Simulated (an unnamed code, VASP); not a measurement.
**One calculation of Be3Cd2S, two programs**

```
CELL_PARAMETERS angstrom
2.69493 1.55592 3.46536
-2.69493 1.55592 3.46536
0.00000 -3.11184 3.46536
ATOMIC_POSITIONS crystal
Be 0.00000 0.50000 0.00000
Be 0.50000 0.00000 0.00000
Be 0.00000 0.00000 0.50000
Cd 0.63145 0.63145 0.63145
Cd 0.36855 0.36855 0.36855
S 0.00000 0.00000 0.00000
```

Change from the starting cell: species swapped into the Tb2FeCo3 type (R-3m, No. 166).

Alike in both runs: task relaxation of cell and atoms; functional PBE; k mesh 12 × 12 × 12; occupations gaussian, width 0.1 eV; no spin polarisation.

```csv
,VASP,unnamed code
version,VASP 6.6.1,unnamed code
potentials or method,"VASP PAW PBE potentials, release 64 (Be, Cd, S)","scalar-relativistic, plane waves, PAW"
plane-wave cutoff (eV),600,420
valence electrons in the cell,36,52
```

|  | VASP | unnamed code | unnamed code less VASP |
| --- | --- | --- | --- |
| gap on the k mesh at the Fermi level, each at its own relaxed structure (eV) | none | none | - |
| relaxed volume (Å³/atom) | 14.55 | 14.52 | -0.037 |
| relaxed length of the cell vector where the two differ most in proportion (Å) | 4.662 | 4.659 | -0.0026 |

A gap of «none» marks a metal or a gap that the smearing closes. VASP's potentials hold 36 valence electrons a cell and the unnamed code's 52, so a difference there can come from the potentials and not from the codes.

Cost of the runs:

- unnamed code: 98 s of wall time on 1 thread of an Arm Neoverse V2, started by `dft run input.yaml --threads 1 --pin off --max-ram 2560MiB --backend cpu --events-out ev --progress --plain --runs-dir out`.

Each time is that of a single run on a shared host, so it is rough. The unnamed code's time covers its whole relaxation, of 4 steps. The unnamed code was a development build.
